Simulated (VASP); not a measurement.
# CaCdF4 (P4/mmm) in VASP: notebook

The runs below take CaCdF4 through single point, relaxation of cell and atoms, with PBE, r2SCAN.

Program: VASP 6.6.1. These are calculated values, not measurements. Logs are shortened: lines on timing, memory, paths and dates and some standing lists are left out, and cuts for length are marked.

## Step 1: The cell of the first run

Symmetry: P4/mmm, No. 123, tetragonal system. Conventional cell: a = 3.888 Å, b = 3.888 Å, c = 5.497 Å, α = 90.00°, β = 90.00°, γ = 90.00°. Ca (site symmetry 4/mmm) has 8 F at 2.38 Å within 3.1 Å. Within 3.1 Å of F (site symmetry 2mm) lie 2 Ca at 2.38 Å and 2 Cd at 2.38 Å and 6 F at 2.74 to 2.75 Å. Cd (site symmetry 4/mmm) has 8 F at 2.38 Å within 3.1 Å.

## Step 2: Single point, PBE

Input file INCAR:

```
  PREC = Accurate
  ENCUT = 520
  EDIFF = 1E-6
  ISMEAR = -1
  SIGMA = 0.02
  LREAL = F
  LASPH = T
  NELM = 60
  ALGO = Normal
  ISIF = 2
  LWAVE = F
  LCHARG = T
  GGA = PE
  LELF = T
  LVHAR = T
  NBANDS = 34
```

Input file KPOINTS:

```
regular mesh
0
Gamma
  6 6 4
```

Input file POSCAR:

```
CaCdF4
1.0
    3.8878539341      0.0000000000      0.0000000000
    0.0000000000      3.8878539341      0.0000000000
    0.0000000000      0.0000000000      5.4968171526
Ca F Cd
1 4 1
Direct
    0.0000000000      0.0000000000      0.0000000000
    0.0000000000      0.5000000000      0.7503700941
    0.0000000000      0.5000000000      0.2496299059
    0.5000000000      0.0000000000      0.2496299059
    0.5000000000      0.0000000000      0.7503700941
    0.5000000000      0.5000000000      0.5000000000
```

Potentials or basis: VASP PAW PBE potentials, release 64 (Ca_sv, F, Cd).

Launch:

```
$ cat potpaw_PBE.64/Ca_sv/POTCAR potpaw_PBE.64/F/POTCAR potpaw_PBE.64/Cd/POTCAR > POTCAR
$ mpirun -np 1 vasp_std > vasp.out
```

OUTCAR:

```text
PREC = Accurate
   ENCUT = 520
   EDIFF = 1E-6
   ISMEAR = -1
   LREAL = F
   LASPH = T
   NELM = 60
   ISIF = 2
   GGA = PE

 ion  position               nearest neighbor table
   1  0.000  0.000  0.000-   2 2.38   3 2.38   4 2.38   5 2.38   2 2.38   3 2.38   4 2.38   5 2.38

   2  0.000  0.500  0.750-   1 2.38   1 2.38   6 2.38   6 2.38
   3  0.000  0.500  0.250-   1 2.38   1 2.38   6 2.38   6 2.38
   4  0.500  0.000  0.250-   1 2.38   1 2.38   6 2.38   6 2.38
   5  0.500  0.000  0.750-   1 2.38   1 2.38   6 2.38   6 2.38
   6  0.500  0.500  0.500-   2 2.38   3 2.38   4 2.38   5 2.38   4 2.38   5 2.38   2 2.38   3 2.38

  LATTYP: Found a simple tetragonal cell.
 ALAT       =     3.8878539341
 C/A-ratio  =     1.4138435357

  Lattice vectors:

 A1 = (   3.8878539341,   0.0000000000,   0.0000000000)
 A2 = (   0.0000000000,   3.8878539341,   0.0000000000)
 A3 = (   0.0000000000,   0.0000000000,   5.4968171526)

Analysis of symmetry for initial positions (statically):
=====================================================================
 Subroutine PRICEL returns:
 Original cell was already a primitive cell.

 Routine SETGRP: Setting up the symmetry group for a
 simple tetragonal supercell.

 Subroutine GETGRP returns: Found 16 space group operations
 (whereof 16 operations were pure point group operations)
 out of a pool of 16 trial point group operations.

The static configuration has the point symmetry D_4h.

Analysis of symmetry for dynamics (positions and initial velocities):
=====================================================================
 Subroutine PRICEL returns:
 Original cell was already a primitive cell.

 Routine SETGRP: Setting up the symmetry group for a
 simple tetragonal supercell.

 Subroutine GETGRP returns: Found 16 space group operations
 (whereof 16 operations were pure point group operations)
 out of a pool of 16 trial point group operations.

The dynamic configuration has the point symmetry D_4h.

 Subroutine INISYM returns: Found 16 space group operations
 (whereof 16 operations are pure point group operations),
 and found     1 'primitive' translations

----------------------------------------------------------------------------------------

[... 93 lines left out ...]
   ICHARG =      2    charge: 1-file 2-atom 10-const
   ISPIN  =      1    spin polarized calculation?
   LNONCOLLINEAR =      F non collinear calculations
   LSORBIT =      F    spin-orbit coupling
   LASPH  =      T    aspherical Exc in radial PAW
   ENCUT  =  520.0 eV  38.22 Ry    6.18 a.u.   7.23  7.23 10.22*2*pi/ulx,y,z
   NELM   =     60;   NELMIN=  2; NELMDL= -5     # of ELM steps
   EDIFF  = 0.1E-05   stopping-criterion for ELM
   LREAL  =      F    real-space projection
   EDIFFG = 0.1E-04   stopping-criterion for IOM
   NSW    =      0    number of steps for IOM
   IBRION =     -1    ionic relax: 0-MD 1-quasi-New 2-CG
   NFREE  =      0    steps in history (QN), initial steepest desc. (CG)
   ISIF   =      2    stress and relaxation
   ISYM   =      2    0-nonsym 1-usesym 2-fastsym
   POTIM  = 0.5000    time-step for ionic-motion
   TEBEG  =    0.0;   TEEND  =   0.0 temperature during run
   PSTRESS=    0.0 pullay stress
   NELECT =      50.0000    total number of electrons
   NUPDOWN=      -1.0000    fix difference up-down
   EMIN   =  10.00;   EMAX   =-10.00  energy-range for DOS
   EFERMI =   0.00;   METHOD = LEGACY
   ISMEAR =    -1;   SIGMA  =   0.02  broadening in eV -4-tet -1-fermi 0-gaus
   EFERMI_NEDOS =   21; number of points for ismear=-14 and -15
   IALGO  =     38    algorithm
   IMIX   =      4    mixing-type and parameters
     AMIX     =   0.40;   BMIX     =  1.00
     AMIX_MAG =   1.60;   BMIX_MAG =  1.00
  volume/ion in A,a.u.               =      13.85        93.45
  Fermi-wavevector in a.u.,A,eV,Ry     =   1.382148  2.611880 25.991647  1.910332
  Thomas-Fermi vector in A             =   2.506866
   LORBIT       =      0    0 simple, 1 ext, 2 COOP (PROOUT), +10 PAW based schemes
   GGA     = PE    functional components
   LHFCALC =     F    Hartree Fock is set to
   AEXX    =    0.0000 exact exchange contribution
   IVDW    =     0    specifies the selected vdW correction
   LEPSILON=     F    determine dielectric tensor
   LRPA    =     F    only Hartree local field effects (RPA)
 non-spin polarized calculation
  energy-cutoff  :      520.00
  volume of cell :       83.09
 maximum number of plane-waves:      2256
 NGX is ok and might be reduce to    30
   NGX = 15   NGY = 15   NGZ = 21

 number of electron      50.0000010 magnetization

 Free energy of the ion-electron system (eV)
  ---------------------------------------------------
  ext. energy  EPLUGINS =         0.00000000
  ---------------------------------------------------
  free energy    TOTEN  =       -28.23751127 eV

  energy without entropy =      -28.23751127  energy(sigma->0) =      -28.23751127

 E-fermi :  -0.6921     XC(G=0):  -9.8085

 val. band max:       -1.2307152092   @ k =   0.5000   0.5000   0.5000
 cond. band min:       2.8315379177   @ k =   0.0000   0.0000   0.0000
 fundamental gap:      4.0622531269
 Fermi energy:        -0.6920567750

 k-point     1 :       0.0000    0.0000    0.0000
  band No.  band energies     occupation
      1     -37.6343      2.00000
      2     -21.5919      2.00000
      3     -21.5654      2.00000
      4     -21.0475      2.00000
      5     -20.7451      2.00000
      6     -18.6450      2.00000
[... 877 lines left out ...]
     33       9.2842      0.00000
     34      11.5943      0.00000

 [... further k-points ...]
[... 5 lines left out ...]
  --------------------------------------------------------------------------------------
  -------------------------------------------------------------------------------------
  Total        0.1988951      0.1988951      0.2008844      0.0000000      0.0000000      0.0000000
  in kB        3.8353360      3.8353360      3.8736971      0.0000000      0.0000000      0.0000000
  external PRESSURE =       3.8481231 kB  Pullay stress =       0.0000000 kB

 VOLUME and BASIS-vectors are now :
 -----------------------------------------------------------------------------
  energy-cutoff  :      520.00
  volume of cell :       83.09
      direct lattice vectors                 reciprocal lattice vectors
     3.887853934  0.000000000  0.000000000     0.257211309  0.000000000  0.000000000
     0.000000000  3.887853934  0.000000000     0.000000000  0.257211309  0.000000000
     0.000000000  0.000000000  5.496817153     0.000000000  0.000000000  0.181923461

 POSITION                                       TOTAL-FORCE (eV/Angst)
 -----------------------------------------------------------------------------------
      0.00000      0.00000      0.00000        -0.000000     -0.000000      0.000000
      0.00000      1.94393      4.12465         0.000000      0.000000      0.011859
      0.00000      1.94393      1.37217         0.000000      0.000000     -0.011859
      1.94393      0.00000      1.37217        -0.000000     -0.000000     -0.011859
      1.94393      0.00000      4.12465         0.000000      0.000000      0.011859
      1.94393      1.94393      2.74841        -0.000000     -0.000000      0.000000
 -----------------------------------------------------------------------------------
    total drift:                                0.000000     -0.000000     -0.000000

  FREE ENERGIE OF THE ION-ELECTRON SYSTEM (eV)
  ---------------------------------------------------
  free  energy   TOTEN  =       -28.2375112696 eV

  energy  without entropy=      -28.2375112696  energy(sigma->0) =      -28.23751127
```

stdout:

```text
POSCAR found type information on POSCAR CaF Cd
 POSCAR found :  3 types and       6 ions
 scaLAPACK will be used
 LDA part: xc-table for (Slater+PW92), standard interpolation
 POSCAR, INCAR and KPOINTS ok, starting setup
 FFT: planning ... GRIDC
 FFT: planning ... GRID_SOFT
 FFT: planning ... GRID
 WAVECAR not read
 entering main loop
```

It took 79 s on 1 thread of Oxide Virtual Turin-like, shared host; peak memory 0.2 GiB.

What came out:

```yaml
Free_energy: -28.2375 eV
Pressure: 0.4 GPa
Largest_force: 0.012 eV/Å
Band_gap_on_the_k_mesh: 4.06 eV (least direct gap 4.25 eV)
```

Forces in eV/Å, atoms in the order of the input:
```
Ca   0.000  0.000  0.000
F    0.000  0.000  0.012
F    0.000  0.000 -0.012
F    0.000  0.000 -0.012
F    0.000  0.000  0.012
Cd   0.000  0.000  0.000
```

A k mesh can miss the band edges.

## Step 3: Single point, PBE

This run uses another cell than the first one, of 13.23 Å³/atom.

Input file INCAR:

```
ALGO = Normal
EDIFF = 1E-6
ENCUT = 520
GGA = PE
ISIF = 2
ISMEAR = -1
LASPH = T
LCHARG = T
LELF = T
LREAL = F
LVHAR = T
LWAVE = F
NBANDS = 34
NELM = 100
PREC = Accurate
SIGMA = 0.02
```

Input file KPOINTS:

```
k-points
0
Gamma
  6 6 6
```

Input file POSCAR:

```
CaCdF4
1.0
    3.8286743881      0.0000000000      0.0000000000
    0.0000000000      3.8286743881      0.0000000000
    0.0000000000      0.0000000000      5.4148614232
Ca F Cd
1 4 1
Direct
    0.0000000000      0.0000000000      0.0000000000
    0.0000000000      0.5000000000      0.7492315137
    0.0000000000      0.5000000000      0.2507684863
    0.5000000000      0.0000000000      0.2507684863
    0.5000000000      0.0000000000      0.7492315137
    0.5000000000      0.5000000000      0.5000000000
```

Potentials or basis: VASP PAW PBE potentials, release 64 (Ca_sv, F, Cd).

Launch:

```
$ cat potpaw_PBE.64/Ca_sv/POTCAR potpaw_PBE.64/F/POTCAR potpaw_PBE.64/Cd/POTCAR > POTCAR
$ mpirun -np 1 vasp_std > vasp.out
```

Run time: 89 s. Hardware: 1 thread of Oxide Virtual Turin-like, shared host; peak memory 0.21 GiB.

It converged, with:

```yaml
Free_energy: -28.1689 eV
Pressure: 4.9 GPa
Largest_force: 0.104 eV/Å
Band_gap_on_the_k_mesh: 4.26 eV (least direct gap 4.45 eV)
```

Forces in eV/Å, atoms in the order of the input:
```
Ca   0.000  0.000  0.000
F    0.000  0.000  0.104
F    0.000  0.000 -0.104
F    0.000  0.000 -0.104
F    0.000  0.000  0.104
Cd   0.000  0.000  0.000
```

Levels at points of the mesh, in eV from the valence-band top:
| k point | band 21 | band 22 | band 23 | band 24 | band 25 | band 26 | band 27 | band 28 | band 29 | band 30 |
| --- | --- | --- | --- | --- | --- | --- | --- | --- | --- | --- |
| (0.00, 0.00, 0.00) | -0.78 | -0.78 | -0.45 | -0.19 | -0.19 | 4.26 | 8.23 | 9.31 | 10.08 | 10.35 |
| (0.50, 0.00, 0.00) | -1.23 | -1.22 | -0.76 | -0.40 | -0.31 | 6.75 | 8.17 | 9.08 | 9.23 | 10.01 |
| (0.50, 0.50, 0.00) | -0.47 | -0.44 | -0.44 | -0.42 | -0.09 | 7.23 | 8.62 | 9.05 | 9.91 | 9.91 |
| (0.00, 0.00, 0.50) | -0.87 | -0.87 | -0.49 | -0.30 | -0.30 | 5.44 | 7.56 | 8.88 | 9.31 | 10.23 |
| (0.50, 0.00, 0.50) | -1.44 | -1.36 | -1.27 | -0.80 | -0.63 | 6.98 | 9.11 | 9.13 | 9.47 | 9.77 |
| (0.50, 0.50, 0.50) | -1.09 | -0.71 | -0.57 | -0.52 | 0.00 | 7.94 | 8.11 | 9.33 | 9.33 | 9.51 |

Caveat: the cell stands under pressure.

(Part 1 of 2 ends here.)
